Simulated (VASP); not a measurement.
Crystal: HgTe.

```
Hg Te
1.0
     0.00000    3.10730    3.10730
     3.10730    0.00000    3.10730
     3.10730    3.10730    0.00000
Hg Te
1 1
Direct
  0.00000 0.00000 0.00000
  0.25000 0.25000 0.25000
```

```yaml
Program: VASP 6.6.1
Task: relaxation of cell and atoms
Functional: PBEsol
Potentials_or_basis: VASP PAW PBE potentials, release 64 (Hg, Te)
Cutoff: 500 eV
k_mesh: 6 × 6 × 6
Occupations: fermi-dirac, width 0.03 eV
Spin: no spin polarisation
```

At the start: pressure 8.7 GPa; volume 30.00 Å³/atom.

Question: How do energy, volume and symmetry change on relaxing?

Answer: Over 3 steps the energy falls by 108.9 meV/atom and the volume is 34.63 Å³/atom (+15.4 %); space group F-43m (No. 216, to 0.1 Å) before and after.

The path:
```csv
step,energy change (eV),largest force (eV/Å),pressure (GPa),volume (Å³)
1,0.0000,0.0000,8.71,60.00
2,-0.1603,0.0000,-2.81,75.32
3,-0.2177,0.0000,0.02,69.25
```

Final structure:
```yaml
crystal:
  lattice:
    - [0.00000, 3.25937, 3.25937]
    - [3.25937, 0.00000, 3.25937]
    - [3.25937, 3.25937, 0.00000]
  atoms:
    - { symbol: Hg, position: [0.00000, 0.00000, 0.00000] }
    - { symbol: Te, position: [0.25000, 0.25000, 0.25000] }
```

Caveat: the volume moved by over 15 % at a fixed basis, so the end points are rough; the PAW data sets were made with another functional, which shifts forces and pressure a little.

Run time: the PBEsol cell relaxation behind this (2 atoms in its input) needed 29 s of wall time on one MPI rank of Intel Xeon 8481C. Command: `mpirun -np 1 vasp_std > vasp.out`. The host was shared with other jobs.
